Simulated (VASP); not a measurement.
HfTe2W2:

```xyz
5
Lattice="4.0799 0.0000 0.0000 0.0000 4.0799 0.0000 0.0000 0.0000 7.1305" Properties=species:S:1:pos:R:3 pbc="T T T"
Hf    2.0399    2.0399    5.5986
Te    2.0399    0.0000    3.3169
Te    0.0000    2.0399    3.3169
W     2.0399    0.0000    0.5206
W     0.0000    2.0399    0.5206
```

The cell was generated, and may not be a known phase.

| Property | Result |
| --- | --- |
| Program | VASP 6.6.1 |
| Task | relaxation of cell and atoms |
| Functional | PBE |
| Potentials or basis | VASP PAW PBE potentials, release 64 (Hf_pv, Te, W_sv) |
| Cutoff | 600 eV |
| k mesh | 10 × 10 × 6 |
| Occupations | gaussian, width 0.1 eV |
| Spin | no spin polarisation |

At the start: pressure -0.2 GPa; volume 23.74 Å³/atom.

Problem. How do energy, volume and symmetry change on relaxing?

Solution. Over 7 steps the energy falls by 2.0 meV/atom and the volume is 23.81 Å³/atom (+0.3 %); space group P4mm (No. 99, to 0.1 Å) before and after.

The path:
| step | energy change (eV) | largest force (eV/Å) | pressure (GPa) | volume (Å³) |
| --- | --- | --- | --- | --- |
| 1 | 0.0000 | 0.3593 | -0.18 | 118.69 |
| 2 | -0.0068 | 0.1104 | 0.54 | 118.22 |
| 3 | -0.0069 | 0.0668 | 0.65 | 118.14 |
| 4 | -0.0089 | 0.0645 | -0.36 | 119.45 |
| 5 | -0.0094 | 0.0615 | -0.05 | 119.04 |
| 6 | -0.0099 | 0.0344 | -0.02 | 119.03 |
| 7 | -0.0101 | 0.0087 | 0.02 | 119.03 |

Final structure:
```xyz
5
Lattice="4.0664 0.0000 0.0000 0.0000 4.0664 0.0000 0.0000 0.0000 7.1982" Properties=species:S:1:pos:R:3 pbc="T T T"
Hf    2.0332    2.0332    5.6868
Te    2.0332    0.0000    3.3370
Te    0.0000    2.0332    3.3370
W     2.0332    0.0000    0.5194
W     0.0000    2.0332    0.5194
```

The PBE cell relaxation behind this (5 atoms in its input) took 26 min of wall time on one MPI rank of Intel Xeon Platinum 8488C (Sapphire Rapids). Launch command: `mpirun -np 1 vasp_std > vasp.out`. The host was shared with other jobs.
